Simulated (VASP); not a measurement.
# BN (P6_3/mmc) in VASP: notebook

BN is run at these levels: PBE; tasks: relaxation of cell and atoms, single point.

All numbers are computed with VASP 6.6.1; they aren't measurements. Logs are shortened: lines on timing, memory, paths and dates and some standing lists are left out, and cuts for length are marked.

### 1 The cell of the first run

The structure is hexagonal, space group P6_3/mmc (No. 194). The conventional cell has a = 2.512 Å, b = 2.512 Å, c = 7.827 Å, α = 90.00°, β = 90.00°, γ = 120.00°. B (site symmetry -6m2) has 3 N at 1.45 Å within 1.9 Å. N (site symmetry -6m2) has 3 B at 1.45 Å within 1.9 Å.

### 2 Relaxation of cell and atoms, PBE

Input file INCAR:

```
  ALGO = Normal
  EDIFF = 1E-7
  EDIFFG = -0.002
  ENCUT = 600
  GGA = PE
  GGA_COMPAT = False
  IBRION = 2
  ISIF = 3
  ISMEAR = 0
  LASPH = True
  LCHARG = False
  LREAL = False
  LWAVE = False
  NELM = 120
  NELMIN = 4
  NSW = 100
  PREC = Accurate
  SIGMA = 0.02
```

Input file KPOINTS:

```
k-points
0
Gamma
  12 12 4
```

Input file POSCAR:

```
BN
1.0
    2.5115646101      0.0000000000      0.0000000000
   -1.2557823051      2.1750787556      0.0000000000
    0.0000000000      0.0000000000      7.8272878119
B N
2 2
Direct
    0.3333333333      0.6666666667      0.0000000000
    0.6666666667      0.3333333333      0.5000000000
    0.3333333333      0.6666666667      0.5000000000
    0.6666666667      0.3333333333      1.0000000000
```

Potentials or basis: VASP PAW PBE potentials, release 64 (B, N).

Run with:

```console
$ cat potpaw_PBE.64/B/POTCAR potpaw_PBE.64/N/POTCAR > POTCAR
$ mpirun -np 1 vasp_std > vasp.out
```

OUTCAR:

```text
EDIFF = 1E-7
   EDIFFG = -0.002
   ENCUT = 600
   GGA = PE
   IBRION = 2
   ISIF = 3
   ISMEAR = 0
   LASPH = True
   LREAL = False
   NELM = 120
   NELMIN = 4
   NSW = 100
   PREC = Accurate

 ion  position               nearest neighbor table
   1  0.333  0.667  0.000-   4 1.45   4 1.45   4 1.45
   2  0.667  0.333  0.500-   3 1.45   3 1.45   3 1.45
   3  0.333  0.667  0.500-   2 1.45   2 1.45   2 1.45
   4  0.667  0.333  0.000-   1 1.45   1 1.45   1 1.45

  LATTYP: Found a hexagonal cell.
 ALAT       =     2.5115646101
 C/A-ratio  =     3.1164986879

  Lattice vectors:

 A1 = (   2.5115646101,   0.0000000000,   0.0000000000)
 A2 = (  -1.2557823051,   2.1750787556,   0.0000000000)
 A3 = (   0.0000000000,   0.0000000000,   7.8272878119)

Analysis of symmetry for initial positions (statically):
=====================================================================
 Subroutine PRICEL returns:
 Original cell was already a primitive cell.

 Routine SETGRP: Setting up the symmetry group for a
 hexagonal supercell.

 Subroutine GETGRP returns: Found 24 space group operations
 (whereof 12 operations were pure point group operations)
 out of a pool of 24 trial point group operations.

The static configuration has the point symmetry D_3h.
 The point group associated with its full space group is D_6h.

Analysis of symmetry for dynamics (positions and initial velocities):
=====================================================================
 Subroutine PRICEL returns:
 Original cell was already a primitive cell.

 Routine SETGRP: Setting up the symmetry group for a
 hexagonal supercell.

 Subroutine GETGRP returns: Found 24 space group operations
 (whereof 12 operations were pure point group operations)
 out of a pool of 24 trial point group operations.

The dynamic configuration has the point symmetry D_3h.
 The point group associated with its full space group is D_6h.

 Subroutine INISYM returns: Found 24 space group operations
 (whereof 12 operations are pure point group operations),
 and found     1 'primitive' translations

----------------------------------------------------------------------------------------

                                     Primitive cell

  volume of cell :      42.7593

[... 123 lines left out ...]
 conjugate gradient relaxation of ions
 non-spin polarized calculation
 Gauss-broadening in eV      SIGMA  =   0.02
  energy-cutoff  :      600.00
  volume of cell :       42.76
 maximum number of plane-waves:      1458
 NGX is ok and might be reduce to    20

--------------------------------------- Ionic step        1  -------------------------------------------

 number of electron      15.9999999 magnetization

 Free energy of the ion-electron system (eV)
  ---------------------------------------------------
  ext. energy  EPLUGINS =         0.00000000
  ---------------------------------------------------
  free energy    TOTEN  =       -35.21111131 eV

  energy without entropy =      -35.21111131  energy(sigma->0) =      -35.21111131

------------------------ aborting loop because EDIFF is reached ----------------------------------------

  FORCE on cell =-STRESS in cart. coord.  units (eV):
  Direction    XX          YY          ZZ          XY          YZ          ZX
  --------------------------------------------------------------------------------------
  -------------------------------------------------------------------------------------
  Total        0.0502823      0.0502823      0.0121436     -0.0000000      0.0000000      0.0000000
  in kB        1.8840631      1.8840631      0.4550154     -0.0000000      0.0000000      0.0000000
  external PRESSURE =       1.4077139 kB  Pullay stress =       0.0000000 kB
[... 95 lines left out ...]
  FREE ENERGIE OF THE ION-ELECTRON SYSTEM (eV)
  ---------------------------------------------------
  free  energy   TOTEN  =       -35.2111217535 eV

  energy  without entropy=      -35.2111217535  energy(sigma->0) =      -35.21112175

[... ionic steps 4 to 7 ...]

--------------------------------------- Ionic step        8  -------------------------------------------

 number of electron      15.9999999 magnetization

------------------------ aborting loop because EDIFF is reached ----------------------------------------
[... 71 lines left out ...]
--------------------------------------- Ionic step       10  -------------------------------------------

 number of electron      15.9999999 magnetization

 Free energy of the ion-electron system (eV)
  ---------------------------------------------------
  ext. energy  EPLUGINS =         0.00000000
  ---------------------------------------------------
  free energy    TOTEN  =       -35.21117748 eV

  energy without entropy =      -35.21117748  energy(sigma->0) =      -35.21117748

 E-fermi :   1.0815     XC(G=0):  -8.9400

 val. band max:        0.9816672740   @ k =   0.3333   0.3333   0.5000
 cond. band min:       5.4902301646   @ k =   0.5000   0.0000   0.0000
 fundamental gap:      4.5085628906
 Fermi energy:         1.0815095474

 k-point     1 :       0.0000    0.0000    0.0000
  band No.  band energies     occupation
      1     -16.6622      2.00000
      2     -16.5918      2.00000
      3      -4.6259      2.00000
      4      -3.7692      2.00000
      5      -0.3666      2.00000
      6      -0.3666      2.00000
      7      -0.3607      2.00000
      8      -0.3607      2.00000
      9       5.5165      0.00000
     10       9.3287      0.00000
     11      11.7000      0.00000
     12      12.4842      0.00000
[... 331 lines left out ...]
 k-point    24 :       0.3333   -0.0000    0.2500
  band No.  band energies     occupation
      1     -14.7167      2.00000
      2     -14.6826      2.00000
      3      -5.8743      2.00000
      4      -5.8652      2.00000
      5      -2.5898      2.00000
      6      -2.5824      2.00000
      7      -1.8177      2.00000
      8      -1.3479      2.00000
      9       7.8798      0.00000
     10       8.0880      0.00000
     11       9.2789      0.00000
     12      10.9466      0.00000

 [... further k-points ...]

------------------------ aborting loop because EDIFF is reached ----------------------------------------

  FORCE on cell =-STRESS in cart. coord.  units (eV):
  Direction    XX          YY          ZZ          XY          YZ          ZX
  --------------------------------------------------------------------------------------
  -------------------------------------------------------------------------------------
  Total       -0.0011690     -0.0011690      0.0063758      0.0000000      0.0000000      0.0000000
  in kB       -0.0435188     -0.0435188      0.2373485      0.0000000      0.0000000      0.0000000
  external PRESSURE =       0.0501037 kB  Pullay stress =       0.0000000 kB
[... 19 lines left out ...]
  FREE ENERGIE OF THE ION-ELECTRON SYSTEM (eV)
  ---------------------------------------------------
  free  energy   TOTEN  =       -35.2111774840 eV

  energy  without entropy=      -35.2111774840  energy(sigma->0) =      -35.21117748

 reached required accuracy - stopping structural energy minimisation
```

OSZICAR:

```text
N       E                     dE             d eps       ncg     rms          rms(c)
DAV:   1     0.777628156722E+02    0.77763E+02   -0.87525E+03  1376   0.135E+03
DAV:   2    -0.331849115294E+02   -0.11095E+03   -0.10121E+03  2024   0.283E+02
DAV:   3    -0.388193089306E+02   -0.56344E+01   -0.55980E+01  1760   0.679E+01
[... 73 lines left out ...]
DAV:   3    -0.352112215068E+02    0.32078E-03   -0.70910E-04  1640   0.215E-01    0.316E-02
DAV:   4    -0.352111832172E+02    0.38290E-04   -0.99430E-05  1764   0.916E-02    0.122E-02
DAV:   5    -0.352111773938E+02    0.58234E-05   -0.27242E-05  1676   0.442E-02    0.671E-03
DAV:   6    -0.352111774462E+02   -0.52434E-07   -0.20989E-06  1596   0.158E-02    0.963E-04
DAV:   7    -0.352111774840E+02   -0.37812E-07   -0.10833E-07  1224   0.332E-03
  10 F= -.35211177E+02 E0= -.35211177E+02  d E =-.557055E-04
```

Run time: 2.7 min. Hardware: 1 thread of Intel Xeon 8481C, shared host; peak memory 0.18 GiB.

Results:

```yaml
Free_energy: -35.2112 eV
Relaxed_volume: 10.76 Å³/atom
Relaxed_cell: a = 2.512 Å, b = 2.512 Å, c = 7.875 Å, α = 90.00°, β = 90.00°, γ = 120.00°
Space_group_after_relaxing_to_0.1_Å: P6_3/mmc (No. 194)
Energy_gained_by_relaxing: 0.0 meV/atom
Ionic_steps: 10
Pressure_after_relaxing: 0.0 GPa
Band_gap_on_the_k_mesh: 4.51 eV (least direct gap 4.65 eV)
```

Final structure:
```
B N
1.0
     2.51211    0.00000    0.00000
    -1.25605    2.17555    0.00000
     0.00000    0.00000    7.87498
B N
2 2
Direct
  0.33333 0.66667 0.00000
  0.66667 0.33333 0.50000
  0.33333 0.66667 0.50000
  0.66667 0.33333 0.00000
```

Caveat: this functional lacks dispersion, which binds layers or chains, so the pressure and a relaxed spacing across them are unreliable. A k mesh can miss the band edges.

### 3 Single point, PBE

This run uses another cell than the first one, of 11.56 Å³/atom.

Input file INCAR:

```
PREC     = Accurate       # precision mode
ENCUT    = 600            # plane-wave cutoff, eV
EDIFF    = 1E-6           # SCF threshold, eV
ISMEAR   = 0              # smearing method
SIGMA    = 0.02           # smearing width, eV
LREAL    = False          # projectors in reciprocal space
LASPH    = True           # aspherical terms in the spheres
NELM     = 120            # most SCF steps
ALGO     = Normal         # electronic algorithm
ISIF     = 2              # what is computed and relaxed
LWAVE    = False          # write WAVECAR
LCHARG   = False          # write CHGCAR
GGA      = PE             # functional
NBANDS   = 16             # bands
GGA_COMPAT= False
```

Input file KPOINTS:

```
regular mesh
0
Gamma
  12 12 4
```

Input file POSCAR:

```
BN
1.0
    2.5114996705      0.0000000000      0.0000000000
   -1.2557498353      2.1750225163      0.0000000000
    0.0000000000      0.0000000000      8.4651619850
B N
2 2
Direct
    0.3333333333      0.6666666667      0.0000000000
    0.6666666667      0.3333333333      0.5000000000
    0.3333333333      0.6666666667      0.5000000000
    0.6666666667      0.3333333333      1.0000000000
```

Potentials or basis: VASP PAW PBE potentials, release 64 (B, N).

Run with:

```console
$ cat potpaw_PBE.64/B/POTCAR potpaw_PBE.64/N/POTCAR > POTCAR
$ mpirun -np 1 vasp_std > vasp.out
```

OUTCAR:

```text
PREC = Accurate
   ENCUT = 600
   EDIFF = 1E-6
   ISMEAR = 0
   LREAL = False
   LASPH = True
   NELM = 120
   ISIF = 2
   GGA = PE

 ion  position               nearest neighbor table
   1  0.333  0.667  0.000-   4 1.45   4 1.45   4 1.45
   2  0.667  0.333  0.500-   3 1.45   3 1.45   3 1.45
   3  0.333  0.667  0.500-   2 1.45   2 1.45   2 1.45
   4  0.667  0.333  0.000-   1 1.45   1 1.45   1 1.45

  LATTYP: Found a hexagonal cell.
 ALAT       =     2.5114996705
 C/A-ratio  =     3.3705606592

[... 653 lines left out ...]

  FORCE on cell =-STRESS in cart. coord.  units (eV):
  Direction    XX          YY          ZZ          XY          YZ          ZX
  --------------------------------------------------------------------------------------
  -------------------------------------------------------------------------------------
  Total        0.0546491      0.0546491     -0.0541505     -0.0000000     -0.0000000      0.0000000
  in kB        1.8934838      1.8934838     -1.8762072     -0.0000000     -0.0000000      0.0000000
  external PRESSURE =       0.6369201 kB  Pullay stress =       0.0000000 kB

 VOLUME and BASIS-vectors are now :
 -----------------------------------------------------------------------------
  energy-cutoff  :      600.00
  volume of cell :       46.24
      direct lattice vectors                 reciprocal lattice vectors
     2.511499671  0.000000000  0.000000000     0.398168477  0.229882678  0.000000000
    -1.255749835  2.175022516  0.000000000     0.000000000  0.459765355  0.000000000
     0.000000000  0.000000000  8.465161985     0.000000000  0.000000000  0.118131230

 POSITION                                       TOTAL-FORCE (eV/Angst)
 -----------------------------------------------------------------------------------
     -0.00000      1.45002      0.00000        -0.000000      0.000000      0.000000
      1.25575      0.72501      4.23258         0.000000     -0.000000      0.000000
     -0.00000      1.45002      4.23258         0.000000      0.000000      0.000000
      1.25575      0.72501      0.00000        -0.000000     -0.000000      0.000000
 -----------------------------------------------------------------------------------
    total drift:                               -0.000000      0.000000      0.000000

  FREE ENERGIE OF THE ION-ELECTRON SYSTEM (eV)
  ---------------------------------------------------
  free  energy   TOTEN  =       -35.2138472309 eV

  energy  without entropy=      -35.2138472309  energy(sigma->0) =      -35.21384723
```

Run time: 55 s. Hardware: 1 thread of Intel Xeon (Emerald Rapids), shared host; peak memory 0.19 GiB.

Results:

```
Free energy            : -35.2138 eV
Pressure               : 0.1 GPa
Band gap on the k mesh : 4.37 eV (least direct gap 4.66 eV)
```

Levels at points of the mesh, in eV from the valence-band top:
| k point | band 5 | band 6 | band 7 | band 8 | band 9 | band 10 | band 11 | band 12 |
| --- | --- | --- | --- | --- | --- | --- | --- | --- |
| (0.00, 0.00, 0.00) | -1.35 | -1.35 | -1.35 | -1.35 | 4.37 | 7.63 | 9.91 | 11.51 |
| (0.50, 0.00, 0.00) | -4.12 | -4.12 | -1.00 | -0.79 | 4.59 | 4.99 | 9.44 | 9.87 |
| (0.00, 0.00, 0.50) | -1.35 | -1.35 | -1.35 | -1.35 | 5.61 | 5.61 | 11.52 | 11.52 |
| (0.50, 0.00, 0.50) | -4.12 | -4.12 | -0.90 | -0.90 | 4.77 | 4.77 | 9.70 | 9.70 |

Caveat: this functional lacks dispersion, which binds layers or chains, so the pressure and a relaxed spacing across them are unreliable.
